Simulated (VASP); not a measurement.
# Si16B (a cell with a defect) in VASP: relaxation of the atoms with PBE

Aim: the relaxation of the atoms of Si16B (a cell with a defect) with PBE.

Everything below comes from runs of VASP 6.6.1. Logs are shortened: lines on timing, memory, paths and dates and some standing lists are left out, and cuts for length are marked.

## 1. The cell of the first run

The cell holds a defect, 17 atoms: a = 7.679 Å, b = 7.679 Å, c = 7.679 Å, α = 60.00°, β = 60.00°, γ = 60.00°.

## 2. Relaxation of the atoms, PBE, collinear spin

Contents of INCAR:

```
SYSTEM = Si16B
  ALGO = Normal
  EDIFF = 1E-6
  EDIFFG = -0.08
  ENCUT = 520
  GGA = PE
  IBRION = 2
  ISIF = 2
  ISMEAR = -1
  ISPIN = 2
  KPAR = 2
  LASPH = .True.
  LCHARG = .False.
  LORBIT = 11
  LREAL = Auto
  LWAVE = .False.
  MAGMOM = 0 0 0 0 0 0 0 0 0 0 0 0 0 0 0 0 1
  NELM = 150
  NSW = 45
  PREC = Accurate
  SIGMA = 0.05
```

Contents of KPOINTS:

```
k-points
0
Gamma
  2 2 2
  0 0 0
```

Contents of POSCAR:

```
Si16B
1.0
    0.0000000000      5.4300000000      5.4300000000
    5.4300000000      0.0000000000      5.4300000000
    5.4300000000      5.4300000000      0.0000000000
Si B
16 1
Direct
    0.0000000000      0.0000000000      0.0000000000
    0.1250000000      0.1250000000      0.1250000000
    0.0000000000      0.0000000000      0.5000000000
    0.1250000000      0.1250000000      0.6250000000
    0.0000000000      0.5000000000      0.0000000000
    0.1250000000      0.6250000000      0.1250000000
    0.0000000000      0.5000000000      0.5000000000
    0.1250000000      0.6250000000      0.6250000000
    0.5000000000      0.0000000000      0.0000000000
    0.6250000000      0.1250000000      0.1250000000
    0.5000000000      0.0000000000      0.5000000000
    0.6250000000      0.1250000000      0.6250000000
    0.5000000000      0.5000000000      0.0000000000
    0.6250000000      0.6250000000      0.1250000000
    0.5000000000      0.5000000000      0.5000000000
    0.6250000000      0.6250000000      0.6250000000
    0.3690795000      0.8900696000      0.8666480000
```

Potentials or basis: VASP PAW PBE potentials, release 64 (Si, B).

Command:

```sh
cat potpaw_PBE.64/Si/POTCAR potpaw_PBE.64/B/POTCAR > POTCAR
mpirun -np 4 vasp_std > vasp.out
```

OUTCAR:

```text
SYSTEM = Si16B
   EDIFF = 1E-6
   EDIFFG = -0.08
   ENCUT = 520
   GGA = PE
   IBRION = 2
   ISIF = 2
   ISMEAR = -1
   ISPIN = 2
   LASPH = .True.
   LORBIT = 11
   LREAL = Auto
   NELM = 150
   NSW = 45
   PREC = Accurate

 ion  position               nearest neighbor table
   1  0.000  0.000  0.000-  17 2.32   4 2.35   6 2.35  10 2.35   2 2.35
   2  0.125  0.125  0.125-   1 2.35   3 2.35   5 2.35   9 2.35
   3  0.000  0.000  0.500-   2 2.35   4 2.35   8 2.35  12 2.35
   4  0.125  0.125  0.625-   1 2.35   3 2.35   7 2.35  11 2.35  17 2.64
   5  0.000  0.500  0.000-   2 2.35   6 2.35   8 2.35  14 2.35
   6  0.125  0.625  0.125-   1 2.35   5 2.35   7 2.35  13 2.35
   7  0.000  0.500  0.500-   4 2.35   6 2.35   8 2.35  16 2.35
   8  0.125  0.625  0.625-   3 2.35   5 2.35   7 2.35  15 2.35
   9  0.500  0.000  0.000-  17 2.35  10 2.35  12 2.35  14 2.35   2 2.35
  10  0.625  0.125  0.125-   1 2.35   9 2.35  11 2.35  13 2.35
  11  0.500  0.000  0.500-  17 2.30  10 2.35  12 2.35  16 2.35   4 2.35
  12  0.625  0.125  0.625-   3 2.35   9 2.35  11 2.35  15 2.35
  13  0.500  0.500  0.000-   6 2.35  10 2.35  14 2.35  16 2.35  17 2.45
  14  0.625  0.625  0.125-   5 2.35   9 2.35  13 2.35  15 2.35
  15  0.500  0.500  0.500-   8 2.35  12 2.35  14 2.35  16 2.35
  16  0.625  0.625  0.625-   7 2.35  11 2.35  13 2.35  15 2.35
  17  0.369  0.890  0.867-  11 2.30   1 2.32   9 2.35  13 2.45   4 2.64

  LATTYP: Found a face centered cubic cell.
 ALAT       =    10.8600000000

  Lattice vectors:

 A1 = (   0.0000000000,   5.4300000000,   5.4300000000)
 A2 = (   5.4300000000,   0.0000000000,   5.4300000000)
 A3 = (   5.4300000000,   5.4300000000,   0.0000000000)

Analysis of symmetry for initial positions (statically):
=====================================================================
 Subroutine PRICEL returns:
 Original cell was already a primitive cell.

 Routine SETGRP: Setting up the symmetry group for a
 face centered cubic supercell.

 Subroutine GETGRP returns: Found  1 space group operations
 (whereof  1 operations were pure point group operations)
 out of a pool of 48 trial point group operations.

The static configuration has the point symmetry C_1 .

Analysis of symmetry for dynamics (positions and initial velocities):
=====================================================================
 Subroutine PRICEL returns:
 Original cell was already a primitive cell.

 Routine SETGRP: Setting up the symmetry group for a
 face centered cubic supercell.

 Subroutine GETGRP returns: Found  1 space group operations
 (whereof  1 operations were pure point group operations)
 out of a pool of 48 trial point group operations.

The dynamic configuration has the point symmetry C_1 .

Analysis of structural, dynamic, and magnetic symmetry:
=====================================================================
 Subroutine PRICEL returns:
 Original cell was already a primitive cell.

 Routine SETGRP: Setting up the symmetry group for a
 face centered cubic supercell.

 Subroutine GETGRP returns: Found  1 space group operations
 (whereof  1 operations were pure point group operations)
 out of a pool of 48 trial point group operations.

The overall configuration has the point symmetry C_1 .

 Subroutine INISYM returns: Found  1 space group operations
 (whereof  1 operations are pure point group operations),
 and found     1 'primitive' translations

----------------------------------------------------------------------------------------

                                     Primitive cell

  volume of cell :     320.2060

  direct lattice vectors                    reciprocal lattice vectors
     0.000000000  5.430000000  5.430000000    -0.092081031  0.092081031  0.092081031
     5.430000000  0.000000000  5.430000000     0.092081031 -0.092081031  0.092081031
     5.430000000  5.430000000  0.000000000     0.092081031  0.092081031 -0.092081031

  length of vectors
     7.679179644  7.679179644  7.679179644     0.159489025  0.159489025  0.159489025

  position of ions in fractional coordinates (direct lattice)
     0.000000000  0.000000000  0.000000000
     0.125000000  0.125000000  0.125000000
     0.000000000  0.000000000  0.500000000
     0.125000000  0.125000000  0.625000000
     0.000000000  0.500000000  0.000000000
     0.125000000  0.625000000  0.125000000
[... 9 lines left out ...]
     0.625000000  0.625000000  0.625000000
     0.369079500  0.890069600  0.866648000

  ion indices of the primitive-cell ions
[... 42 lines left out ...]

 Found      8 irreducible k-points:

 Following reciprocal coordinates:
            Coordinates               Weight
  0.000000  0.000000  0.000000      1.000000
  0.500000  0.000000  0.000000      1.000000
  0.000000  0.500000  0.000000      1.000000
  0.000000  0.000000  0.500000      1.000000
  0.500000  0.500000  0.500000      1.000000
  0.500000  0.500000  0.000000      1.000000
  0.000000  0.500000  0.500000      1.000000
  0.500000  0.000000  0.500000      1.000000
   k-points           NKPTS =      8   k-points in BZ     NKDIM =      8   number of bands    NBANDS=     44
   number of dos      NEDOS =    301   number of ions     NIONS =     17
   total plane-waves  NPLWV = 216000
   dimension x,y,z NGX =    60 NGY =   60 NGZ =   60
   dimension x,y,z NGXF=   120 NGYF=  120 NGZF=  120
   ions per type =              16   1
   NGX,Y,Z   is equivalent  to a cutoff of  12.99, 12.99, 12.99 a.u.
   NGXF,Y,Z  is equivalent  to a cutoff of  25.98, 25.98, 25.98 a.u.
 SYSTEM =  Si16B
   PREC   = accura    normal or accurate (medium, high low for compatibility)
   ISTART =      0    job   : 0-new  1-cont  2-samecut
   ICHARG =      2    charge: 1-file 2-atom 10-const
   ISPIN  =      2    spin polarized calculation?
   LNONCOLLINEAR =      F non collinear calculations
   LSORBIT =      F    spin-orbit coupling
   LASPH  =      T    aspherical Exc in radial PAW
   ENCUT  =  520.0 eV  38.22 Ry    6.18 a.u.  14.28 14.28 14.28*2*pi/ulx,y,z
   NELM   =    150;   NELMIN=  2; NELMDL= -5     # of ELM steps
   EDIFF  = 0.1E-05   stopping-criterion for ELM
   LREAL  =      T    real-space projection
   EDIFFG = -.8E-01   stopping-criterion for IOM
   NSW    =     45    number of steps for IOM
   IBRION =      2    ionic relax: 0-MD 1-quasi-New 2-CG
   NFREE  =      1    steps in history (QN), initial steepest desc. (CG)
   ISIF   =      2    stress and relaxation
   ISYM   =      2    0-nonsym 1-usesym 2-fastsym
   POTIM  = 0.5000    time-step for ionic-motion
   TEBEG  =    0.0;   TEEND  =   0.0 temperature during run
   PSTRESS=    0.0 pullay stress
   NELECT =      67.0000    total number of electrons
   NUPDOWN=      -1.0000    fix difference up-down
   EMIN   =  10.00;   EMAX   =-10.00  energy-range for DOS
   EFERMI =   0.00;   METHOD = LEGACY
   ISMEAR =    -1;   SIGMA  =   0.05  broadening in eV -4-tet -1-fermi 0-gaus
   EFERMI_NEDOS =   21; number of points for ismear=-14 and -15
   IALGO  =     38    algorithm
   IMIX   =      4    mixing-type and parameters
     AMIX     =   0.40;   BMIX     =  1.00
     AMIX_MAG =   1.60;   BMIX_MAG =  1.00
  volume/ion in A,a.u.               =      18.84       127.11
  Fermi-wavevector in a.u.,A,eV,Ry     =   0.971904  1.836632 12.852022  0.944597
  Thomas-Fermi vector in A             =   2.102159
   LORBIT       =     11    0 simple, 1 ext, 2 COOP (PROOUT), +10 PAW based schemes
   GGA     = PE    functional components
   LHFCALC =     F    Hartree Fock is set to
   AEXX    =    0.0000 exact exchange contribution
   IVDW    =     0    specifies the selected vdW correction
   LEPSILON=     F    determine dielectric tensor
   LRPA    =     F    only Hartree local field effects (RPA)
 conjugate gradient relaxation of ions
 spin polarized calculation
  energy-cutoff  :      520.00
  volume of cell :      320.21
 maximum number of plane-waves:      8646
 NGX is ok and might be reduce to    60

--------------------------------------- Ionic step        1  -------------------------------------------

 number of electron      67.0000004 magnetization       0.0013358

 number of electron      67.0000004 magnetization      -0.0000739

 Free energy of the ion-electron system (eV)
  ---------------------------------------------------
  ext. energy  EPLUGINS =         0.00000000
  ---------------------------------------------------
  free energy    TOTEN  =       -88.55658858 eV

  energy without entropy =      -88.52115019  energy(sigma->0) =      -88.53886938

------------------------ aborting loop because EDIFF is reached ----------------------------------------

  FORCE on cell =-STRESS in cart. coord.  units (eV):
  Direction    XX          YY          ZZ          XY          YZ          ZX
  --------------------------------------------------------------------------------------
  -------------------------------------------------------------------------------------
  Total        5.6501761      5.6706987      5.6543254     -0.0595788     -0.0819094      0.0391119
  in kB       28.2711245     28.3738110     28.2918857     -0.2981076     -0.4098404      0.1956996
  external PRESSURE =      28.3122737 kB  Pullay stress =       0.0000000 kB
[... 146 lines left out ...]
 number of electron      67.0000001 magnetization      -0.0000001

 number of electron      67.0000001 magnetization       0.0000003

 Free energy of the ion-electron system (eV)
  ---------------------------------------------------
  ext. energy  EPLUGINS =         0.00000000
  ---------------------------------------------------
  free energy    TOTEN  =       -88.62510531 eV

  energy without entropy =      -88.60444367  energy(sigma->0) =      -88.61477449

 E-fermi :   6.3614     XC(G=0):  -9.5690

 val. band max:        6.2989446372   @ k =   0.0000   0.5000   0.0000
 cond. band min:       6.4195710646   @ k =   0.0000   0.0000   0.0000
 fundamental gap:      0.1206264273
 Fermi energy:         6.3613946824

 spin component 1

 k-point     1 :       0.0000    0.0000    0.0000
  band No.  band energies     occupation
      1      -6.2831      1.00000
      2      -3.9091      1.00000
      3      -3.8402      1.00000
      4      -3.8271      1.00000
      5      -3.7466      1.00000
      6      -2.4585      1.00000
[... 365 lines left out ...]
     43       9.6641      0.00000
     44      10.0281      0.00000
 Fermi energy:         6.3613946824

 spin component 2

 k-point     1 :       0.0000    0.0000    0.0000
  band No.  band energies     occupation
      1      -6.2831      1.00000
      2      -3.9091      1.00000
      3      -3.8402      1.00000
      4      -3.8271      1.00000
      5      -3.7466      1.00000
      6      -2.4585      1.00000
[... 409 lines left out ...]
  FREE ENERGIE OF THE ION-ELECTRON SYSTEM (eV)
  ---------------------------------------------------
  free  energy   TOTEN  =       -88.6251053149 eV

  energy  without entropy=      -88.6044436712  energy(sigma->0) =      -88.61477449

 reached required accuracy - stopping structural energy minimisation

 total charge

# of ion       s       p       d       tot
------------------------------------------
    1        0.738   0.946   0.000   1.684
    2        0.757   0.931   0.000   1.687
    3        0.746   0.951   0.000   1.697
    4        0.757   0.927   0.000   1.685
    5        0.741   0.957   0.000   1.698
    6        0.755   0.937   0.000   1.692
[... 9 lines left out ...]
   16        0.755   0.936   0.000   1.691
   17        0.824   0.765   0.000   1.589
--------------------------------------------------
tot         12.805  15.812   0.000  28.616

 magnetization (x)

# of ion       s       p       d       tot
------------------------------------------
    1       -0.000   0.000   0.000  -0.000
    2       -0.000  -0.000   0.000  -0.000
    3        0.000  -0.000   0.000   0.000
    4       -0.000  -0.000   0.000  -0.000
    5       -0.000   0.000   0.000   0.000
    6        0.000  -0.000   0.000   0.000
[... 9 lines left out ...]
   16       -0.000   0.000   0.000  -0.000
   17        0.000  -0.000   0.000  -0.000
--------------------------------------------------
tot         -0.000  -0.000   0.000  -0.000
```

It took 3.8 min on 4 MPI ranks of Intel Xeon Platinum 8488C (Sapphire Rapids), shared host; peak memory 0.47 GiB.

Results:

- Free energy: -88.6251 eV
- Energy gained by relaxing: 4.0 meV/atom
- Ionic steps: 4
- Pressure after relaxing: 3.1 GPa
- Largest force after relaxing: 0.057 eV/Å
- Net moment: 0.00 μB per cell
- Valence electrons inside the program's atomic spheres: Si 1.68, 1.69, 1.70, 1.67 (each value once); B 1.59

Forces on the atoms (eV/Å):
```
Si   0.005 -0.003 -0.024
Si   0.027  0.001 -0.004
Si  -0.012  0.023 -0.015
Si  -0.001 -0.017  0.002
Si  -0.013 -0.002  0.004
Si  -0.004  0.009 -0.017
Si   0.002  0.022  0.000
Si   0.003 -0.005  0.003
Si  -0.003  0.015 -0.002
Si   0.011 -0.037  0.019
Si  -0.028 -0.006  0.008
Si  -0.004 -0.001  0.023
Si  -0.005  0.003 -0.004
Si  -0.006  0.015 -0.008
Si   0.004  0.000 -0.015
Si  -0.017  0.007 -0.004
B    0.040 -0.024  0.032
```

Step by step:
| step | energy change (eV) | largest force (eV/Å) | pressure (GPa) |
| --- | --- | --- | --- |
| 1 | 0.0000 | 0.5655 | 2.83 |
| 2 | -0.0494 | 0.2432 | 2.97 |
| 3 | -0.0643 | 0.1368 | 3.13 |
| 4 | -0.0685 | 0.0570 | 3.11 |

Final structure:
```
CELL_PARAMETERS angstrom
0.00000 5.43000 5.43000
5.43000 0.00000 5.43000
5.43000 5.43000 0.00000
ATOMIC_POSITIONS crystal
Si 0.00794 0.99650 0.99813
Si 0.12319 0.12732 0.12670
Si 0.99969 0.00083 0.49960
Si 0.12298 0.12716 0.62316
Si 0.99937 0.49998 0.00107
Si 0.12367 0.62210 0.12703
Si 0.99955 0.50013 0.49945
Si 0.12521 0.62447 0.62531
Si 0.49749 0.99638 0.99769
Si 0.62466 0.12580 0.12434
Si 0.49814 0.99660 0.50761
Si 0.62670 0.12728 0.62330
Si 0.49720 0.50851 0.99732
Si 0.62710 0.62234 0.12705
Si 0.50100 0.50003 0.49933
Si 0.62707 0.62200 0.62374
B 0.36812 0.89267 0.86581
```

Caveat: the k points lie up to 0.50 Å⁻¹ apart; the relaxation stopped at a loose force limit of 0.08 eV/Å, so its end isn't a converged minimum.
